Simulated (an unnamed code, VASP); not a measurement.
## One calculation of Sr2SeO, two programs

```
CELL_PARAMETERS angstrom
2.00614 1.15824 6.69244
-2.00614 1.15824 6.69244
0.00000 -2.31649 6.69244
ATOMIC_POSITIONS crystal
O 0.00000 0.00000 0.00000
Se 0.50000 0.50000 0.50000
Sr 0.26341 0.26341 0.26341
Sr 0.73659 0.73659 0.73659
```

Alike in both runs: task single point; functional r2SCAN; k mesh 8 × 8 × 8; no spin polarisation.

|  | VASP | unnamed code |
| --- | --- | --- |
| version | VASP 6.6.1 | unnamed code |
| potentials or method | VASP PAW PBE potentials, release 64 (O, Se, Sr_sv) | plane waves, PAW |
| plane-wave cutoff (eV) | 520 | 500 |
| occupations | gaussian, width 0.01 eV | fixed |
| valence electrons in the cell | 32 | 42 |

```csv
,VASP,unnamed code,unnamed code less VASP
gap on the k mesh at the Fermi level (eV),2.35,2.38,+0.030
pressure (GPa),0.2,0.0,-0.25
rms of the force components (eV/Å),0.003,0.000,-0.0028
```

VASP's potentials were made for PBE, not for r2SCAN. Atom by atom the forces differ by 0.003 eV/Å (rms over components). VASP's potentials hold 32 valence electrons a cell and the unnamed code's 42, so a difference there can come from the potentials and not from the codes.

Run times:

- unnamed code: 13 s of wall time on 2 threads of an Arm Neoverse V2, started by `dft run input.yaml --threads 2 --pin off --max-ram 2764MiB --backend cpu --events-out ev --progress --plain --runs-dir out`.

Each time is that of a single run on a shared host, so it is rough. A run may also have computed things that aren't shown. The unnamed code was a development build.
